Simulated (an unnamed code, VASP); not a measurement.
# One calculation of MgZn2O3, two programs

The input INCAR:

```
SYSTEM = MgZn2O3
PREC     = Accurate       ! precision mode
ENCUT    = 520            ! plane-wave cutoff, eV
EDIFF    = 1E-6           ! SCF threshold, eV
ISMEAR   = 0              ! smearing method
SIGMA    = 0.1            ! smearing width, eV
LREAL    = .FALSE.        ! projectors in reciprocal space
LASPH    = .TRUE.         ! aspherical terms in the spheres
NELM     = 100            ! most SCF steps
ALGO     = Normal         ! electronic algorithm
ISIF     = 2              ! what is computed and relaxed
LWAVE    = .FALSE.        ! write WAVECAR
LCHARG   = .FALSE.        ! write CHGCAR
GGA      = PE             ! functional
NBANDS   = 31             ! bands
```

Contents of KPOINTS:

```
Automatic mesh
0
G
  8 8 8
  0 0 0
```

The input POSCAR:

```
MgZn2O3
1.0
   -1.6300641800      1.6300641800      6.9157766200
    1.6300641800     -1.6300641800      6.9157766200
    1.6300641800      1.6300641800     -6.9157766200
Mg Zn O
1 2 3
Direct
    0.5000000000      0.5000000000      0.0000000000
    0.8333333300      0.8333333300      0.0000000000
    0.1666666700      0.1666666700      0.0000000000
    0.4166666700      0.9166666700      0.5000000000
    0.0833333300      0.5833333300      0.5000000000
    0.7500000000      0.2500000000      0.5000000000
```

Input for the unnamed code:

```yaml
crystal:
  lattice:
    - [-1.63006418, 1.63006418, 6.91577662]
    - [1.63006418, -1.63006418, 6.91577662]
    - [1.63006418, 1.63006418, -6.91577662]
  atoms:
    - { symbol: Mg, position: [0.5, 0.5, 0.0] }
    - { symbol: Zn, position: [0.83333333, 0.83333333, 0.0] }
    - { symbol: Zn, position: [0.16666667, 0.16666667, 0.0] }
    - { symbol: O, position: [0.41666667, 0.91666667, 0.5] }
    - { symbol: O, position: [0.08333333, 0.58333333, 0.5] }
    - { symbol: O, position: [0.75, 0.25, 0.5] }
basis:
  ecutwfc: 420
kpoints:
  mp_grid: { grid: [8, 8, 8] }
hamiltonian:
  xc: pbe
scf:
  occupations: { method: gaussian, width: 0.1 }
  lower_state_search: "off"
output:
  forces: true
  stress: true
  eigenvalues: true
```

Alike in both runs: task single point; functional PBE; k mesh 8 × 8 × 8; occupations gaussian, width 0.1 eV; no spin polarisation.

|  | VASP | unnamed code |
| --- | --- | --- |
| version | VASP 6.6.1 | unnamed code |
| potentials or method | VASP PAW PBE potentials, release 64 (Mg, Zn, O) | scalar-relativistic, plane waves, PAW |
| plane-wave cutoff (eV) | 520 | 420 |
| valence electrons in the cell | 44 | 52 |

```csv
,VASP,unnamed code,unnamed code less VASP
gap on the k mesh at the Fermi level (eV),1.37,1.39,+0.015
least direct gap on the mesh (eV),1.37,1.39,+0.015
pressure (GPa),0.7,0.3,-0.46
"traceless stress, the component that is largest in VASP (GPa)",-0.42,-0.42,+0.006
rms of the force components (eV/Å),0.116,0.089,-0.0261
```

Atom by atom the forces differ by 0.027 eV/Å (rms over components). VASP's potentials hold 44 valence electrons a cell and the unnamed code's 52, so a difference there can come from the potentials and not from the codes.

Cost of the runs:

|  | unnamed code | VASP |
| --- | --- | --- |
| wall time | 19 s | not given |
| run on | 1 thread | 1 core |
| processor | Intel Xeon at 2.5 GHz (Skylake/Cascade Lake) | Intel Xeon Platinum 8259CL (Skylake/Cascade Lake) |
| launch command | `dft run input.yaml --threads 1 --pin off --max-ram 2560MiB --backend cpu --events-out ev --progress --plain --runs-dir out` | `mpirun -np 1 vasp_std > vasp.out` |

Each run was timed once on a shared host, so it is rough. A run may also have computed things that aren't shown. The unnamed code was a development build.
